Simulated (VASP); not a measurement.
Here is a VASP 6.6.1 calculation.

The input INCAR:

```
PREC = Accurate
ENCUT = 600
EDIFF = 1E-6
ISMEAR = 0
SIGMA = 0.1
LREAL = False
LASPH = True
NELM = 120
ALGO = Normal
ISIF = 2
LWAVE = False
LCHARG = False
GGA = PE
NBANDS = 34
GGA_COMPAT = False
```

KPOINTS

```
regular mesh
0
Gamma
  8 8 6
```

File POSCAR:

```
Ga2FeN2
1.0
    4.6806217482      0.0000000000      0.0000000000
    0.0000000000      4.6806217482      0.0000000000
    0.0000000000      0.0000000000      4.7805194275
Ga Fe N
2 1 2
Direct
    0.0000000000      0.5000000000      0.5000000000
    0.5000000000      0.0000000000      0.5000000000
    0.0000000000      0.0000000000      0.5000000000
    0.0000000000      0.0000000000      0.8796798141
    0.0000000000      0.0000000000      0.1203201859
```

Potentials or basis: VASP PAW PBE potentials, release 64 (Ga_d, Fe_sv, N).

Command:

```sh
$ cat potpaw_PBE.64/Ga_d/POTCAR potpaw_PBE.64/Fe_sv/POTCAR potpaw_PBE.64/N/POTCAR > POTCAR
$ mpirun -np 1 vasp_std > vasp.out
```

(1) Estimate the pressure.

(2) Predict the largest force.

(3) Estimate the band gap on the k mesh.

Results:

(1) -0.1 GPa.

(2) 0.802 eV/Å.

(3) zero (bands 26 and 27 overlap by 1.38 eV).

Caveat: the standard files for N, O and F lose accuracy on very short bonds; the run has no spin polarisation.

Timing: the PBE single point behind this (5 atoms in its input) needed 3.6 min (wall time) on one MPI rank of Intel Xeon Platinum 8259CL (Skylake/Cascade Lake). The host was shared, so the time is rough.
